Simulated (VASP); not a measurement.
# Ho2O in VASP: notebook, part 2 of 2

VASP 6.6.1. Earlier steps stand in the parts before.

## Step 3: Relaxation of cell and atoms, PBE

This run uses another cell than the first one, of 19.27 Å³/atom.

INCAR

```
SYSTEM = Ho2O
PREC = Accurate
ENCUT = 600
EDIFF = 1E-7
ISMEAR = 0
SIGMA = 0.1
LREAL = .FALSE.
LASPH = .TRUE.
NELM = 200
ALGO = Normal
ISIF = 3
LWAVE = .FALSE.
LCHARG = .FALSE.
GGA = PE
IBRION = 2
NSW = 90
EDIFFG = -0.04
GGA_COMPAT = .FALSE.
NELMIN = 4
LMAXMIX = 6
```

KPOINTS

```
regular mesh
0
G
  4 4 4
  0 0 0
```

POSCAR

```
Ho2O
1.0
    0.0000000000      3.3552418275      5.2666657277
    3.2720870544      0.0000000000      5.2666657277
    3.2720870544      3.3552418275      0.0000000000
Ho O
4 2
Direct
    0.2648499949      0.2648499949      0.7351500051
    0.7351500051      0.7351500051      0.2648499949
    0.5148499949      0.5148499949      0.9851500051
    0.9851500051      0.9851500051      0.5148499949
    0.5000000000      0.5000000000      0.5000000000
    0.7500000000      0.7500000000      0.7500000000
```

Potentials or basis: VASP PAW PBE potentials, release 64 (Ho_3, O), 4f in core.

The run is started by

```sh
$ cat potpaw_PBE.64/Ho_3/POTCAR potpaw_PBE.64/O/POTCAR > POTCAR
$ mpirun -np 1 vasp_std > vasp.out
```

OUTCAR:

```text
SYSTEM = Ho2O
   PREC = Accurate
   ENCUT = 600
   EDIFF = 1E-7
   ISMEAR = 0
   LREAL = .FALSE.
   LASPH = .TRUE.
   NELM = 200
   ISIF = 3
   GGA = PE
   IBRION = 2
   NSW = 90
   EDIFFG = -0.04
   NELMIN = 4

 ion  position               nearest neighbor table
   1  0.265  0.265  0.735-   6 2.35   6 2.35   5 2.48   2 3.29   2 3.29   4 3.30   4 3.30   2 3.37
                             2 3.37   3 3.52   3 3.52   3 3.52   3 3.52   4 3.76   4 3.76
   2  0.735  0.735  0.265-   6 2.35   6 2.35   5 2.48   1 3.29   1 3.29   3 3.30   3 3.30   1 3.37
                             1 3.37   4 3.52   4 3.52   4 3.52   4 3.52   3 3.76   3 3.76
   3  0.515  0.515  0.985-   5 2.35   5 2.35   6 2.48   4 3.29   4 3.29   2 3.30   2 3.30   4 3.37
                             4 3.37   1 3.52   1 3.52   1 3.52   1 3.52   2 3.76   2 3.76
   4  0.985  0.985  0.515-   5 2.35   5 2.35   6 2.48   3 3.29   3 3.29   1 3.30   1 3.30   3 3.37
                             3 3.37   2 3.52   2 3.52   2 3.52   2 3.52   1 3.76   1 3.76
   5  0.500  0.500  0.500-   3 2.35   3 2.35   4 2.35   4 2.35   1 2.48   2 2.48
   6  0.750  0.750  0.750-   1 2.35   1 2.35   2 2.35   2 2.35   3 2.48   4 2.48

  LATTYP: Found a face centered orthorhombic cell.
 ALAT       =     6.5441741088
 B/A-ratio  =     1.0254133743
 C/A-ratio  =     1.6095738408

  Lattice vectors:

 A1 = (   0.0000000000,   3.3552418275,   5.2666657277)
 A2 = (   3.2720870544,   0.0000000000,   5.2666657277)
 A3 = (   3.2720870544,   3.3552418275,   0.0000000000)

[... 172 lines left out ...]

 Free energy of the ion-electron system (eV)
  ---------------------------------------------------
  ext. energy  EPLUGINS =         0.00000000
  ---------------------------------------------------
  free energy    TOTEN  =       -39.28236479 eV

  energy without entropy =      -39.26202778  energy(sigma->0) =      -39.27219628

------------------------ aborting loop because EDIFF is reached ----------------------------------------

  FORCE on cell =-STRESS in cart. coord.  units (eV):
  Direction    XX          YY          ZZ          XY          YZ          ZX
  --------------------------------------------------------------------------------------
  -------------------------------------------------------------------------------------
  Total        2.9390448      0.6332075      0.9541359      0.0000000      0.0000000      0.0000000
  in kB       40.7194929      8.7728805     13.2192366      0.0000000      0.0000000      0.0000000
  external PRESSURE =      20.9038700 kB  Pullay stress =       0.0000000 kB
[... 107 lines left out ...]
--------------------------------------- Ionic step        4  -------------------------------------------

 number of electron      47.9999998 magnetization

 Free energy of the ion-electron system (eV)
  ---------------------------------------------------
  ext. energy  EPLUGINS =         0.00000000
  ---------------------------------------------------
  free energy    TOTEN  =       -39.31499022 eV

  energy without entropy =      -39.29262950  energy(sigma->0) =      -39.30380986

 E-fermi :   4.3721     XC(G=0): -10.7280

 val. band max:        4.3714491904   @ k =   0.5000   0.0000   0.0000
 cond. band min:       4.4215428481   @ k =   0.5000   0.0000   0.2500
 fundamental gap:      0.0500936577
 Fermi energy:         4.3721383557

 k-point     1 :       0.0000    0.0000    0.0000
  band No.  band energies     occupation
      1     -20.0624      2.00000
      2     -20.0257      2.00000
      3     -20.0203      2.00000
      4     -19.9246      2.00000
      5     -19.9189      2.00000
      6     -19.7049      2.00000
[... 580 lines left out ...]
  FREE ENERGIE OF THE ION-ELECTRON SYSTEM (eV)
  ---------------------------------------------------
  free  energy   TOTEN  =       -39.3149902182 eV

  energy  without entropy=      -39.2926294956  energy(sigma->0) =      -39.30380986

 reached required accuracy - stopping structural energy minimisation
```

It took 2.8 min on 1 thread of Intel Xeon 6975P-C (Granite Rapids), shared host; peak memory 0.35 GiB.

What came out:

* Free energy: -39.3150 eV
* Relaxed volume: 19.70 Å³/atom
* Relaxed cell: a = 6.253 Å, b = 6.250 Å, c = 4.731 Å, α = 67.80°, β = 67.73°, γ = 44.47°
* Space group after relaxing (to 0.1 Å): I4_1/amd (No. 141)
* Energy gained by relaxing: 5.4 meV/atom
* Ionic steps: 4
* Pressure after relaxing: -0.1 GPa
* Largest force after relaxing: 0.012 eV/Å
* Band gap on the k mesh: zero (bands 24 and 25 overlap by 1.27 eV)

Forces in eV/Å, atoms in the order of the input:
```
Ho   0.000  0.000 -0.012
Ho   0.000  0.000  0.012
Ho   0.000  0.000 -0.012
Ho   0.000  0.000  0.012
O    0.000  0.000  0.000
O    0.000  0.000  0.000
```

Stress tensor (GPa, compression positive):
```
 0.04  0.00  0.00
 0.00 -0.13  0.00
 0.00  0.00 -0.10
```

The path:
```csv
step,energy change (eV),largest force (eV/Å),pressure (GPa),volume (Å³)
1,0.0000,0.0375,2.09,115.64
2,-0.0238,0.0094,-1.36,119.89
3,-0.0284,0.0041,-0.43,118.66
4,-0.0326,0.0119,-0.06,118.20
```

Final structure:
```
Ho O
1.0
     0.00000    3.34812    5.28139
     3.34234    0.00000    5.28139
     3.34234    3.34812    0.00000
Ho O
4 2
Cartesian
  3.3423 3.3481 2.7959
  3.3423 3.3481 7.7669
  5.0135 5.0222 5.4366
  5.0135 5.0222 10.4076
  3.3423 3.3481 5.2814
  5.0135 5.0222 7.9221
```

Caveat: the k points lie up to 0.36 Å⁻¹ apart in the final cell, too coarse for converged energies and pressures of a metal; spin-orbit coupling is left out, which moves the levels of the heavy elements; the 4f electrons are frozen in the core, so they carry no moment and show no levels; the run has no spin polarisation. Spin polarisation is off, so any magnetic state and its effect on volume and gap are missing.
